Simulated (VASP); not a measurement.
Write the native input for VASP 6.6.1 that does the following.

| Property | Result |
| --- | --- |
| Task | single point |
| Functional | PBEsol |
| Potentials or basis | VASP PAW PBE potentials, release 64 (Ta_sv_GW, N) |
| Cutoff | 700 eV |
| k mesh | 18 × 18 × 16 |
| Occupations | gaussian, width 0.15 eV |
| Spin | no spin polarisation |
| Dipole correction | no |
| Further INCAR settings | ALGO = Normal; EDIFF = 1e-06; NBANDS = 16 |

The structure of TaN lies in POSCAR:

```
TaN
1.0
    2.9379988584      0.0000000000      0.0000000000
   -1.4689994292      2.5443816477      0.0000000000
    0.0000000000      0.0000000000      2.8830000000
Ta N
1 1
Direct
    0.3333333333      0.6666666667      0.5000000000
   -0.1138892619     -0.0833727262     -0.0520291363
```

This cell differs from its parent crystal: atom 2 (N) moved by (-0.300, -0.150) A along [1 1 0] and z.

The input as run:

INCAR

```
  ALGO = Normal
  EDIFF = 1E-6
  ENCUT = 700
  GGA = PS
  GGA_COMPAT = False
  ISIF = 2
  ISMEAR = 0
  LASPH = True
  LCHARG = True
  LELF = True
  LREAL = False
  LVHAR = True
  LWAVE = False
  NBANDS = 16
  NELM = 120
  PREC = Accurate
  SIGMA = 0.15
```

KPOINTS

```
k-points
0
Gamma
  18 18 16
```

Potentials or basis: VASP PAW PBE potentials, release 64 (Ta_sv_GW, N).

Run with:

```sh
$ cat potpaw_PBE.64/Ta_sv_GW/POTCAR potpaw_PBE.64/N/POTCAR > POTCAR
$ mpirun -np 1 vasp_std > vasp.out
```

Results of the run:

| Quantity | Value |
| --- | --- |
| Pressure | 14.5 GPa |
| Largest force | 5.495 eV/Å |
| Band gap on the k mesh | zero (bands 9 and 10 overlap by 0.27 eV) |

Caveat: the cell differs from its parent crystal (atom 2 (N) moved by (-0.300, -0.150) A along [1 1 0] and z); the stress differs along the axes, from 4 to 24 GPa; the PAW data sets were made with another functional, which shifts forces and pressure a little; spin-orbit coupling is left out, which moves the levels of the heavy elements.

Run time: 11 min on 1 thread of AMD EPYC 9R45 96-Core Processor (Zen 5) (shared host), peak memory 1.4 GiB.
